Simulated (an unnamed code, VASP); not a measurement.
**WS2 in VASP and in the unnamed code**

```
CELL_PARAMETERS angstrom
3.17419 0.00000 0.00000
-1.58709 2.74893 0.00000
0.00000 0.00000 21.34000
ATOMIC_POSITIONS crystal
S 0.66667 0.33333 0.34416
S 0.66667 0.33333 0.49054
W 0.33333 0.66667 0.41733
```

Alike in both runs: task single point; functional r2SCAN; dispersion rVV10; k mesh 12 × 12 × 1; occupations gaussian, width 0.04 eV; no spin polarisation.

|  | VASP | unnamed code |
| --- | --- | --- |
| version | VASP 6.6.1 | unnamed code |
| potentials or method | VASP PAW PBE potentials, release 64 (S, W_sv), cutoff 440 eV | scalar-relativistic, plane waves, PAW |
| valence electrons in the cell | 26 | 26 |

The unnamed code gave:

- gap on the k mesh at the Fermi level (eV): 1.96
- least direct gap on the mesh (eV): 1.96
- rms of the force components (eV/Å): 0.010

Task: Which values does VASP return?

Result: gap on the k mesh at the Fermi level (eV): 1.96; least direct gap on the mesh (eV): 1.96; rms of the force components (eV/Å): 0.012.

VASP's potentials were made for PBE, not for r2SCAN.

Spin-orbit coupling is off throughout.

Time and hardware:

- unnamed code: 11 s of wall time on 2 threads of an Intel Xeon 6975P-C (Granite Rapids), started by `dft run input.yaml --threads 2 --pin off --max-ram 5120MiB --backend cpu --events-out ev --progress --plain --runs-dir out`.

Each run was timed once on a shared host, so it is rough. A time includes anything else that the run computed. The unnamed code was a development build.
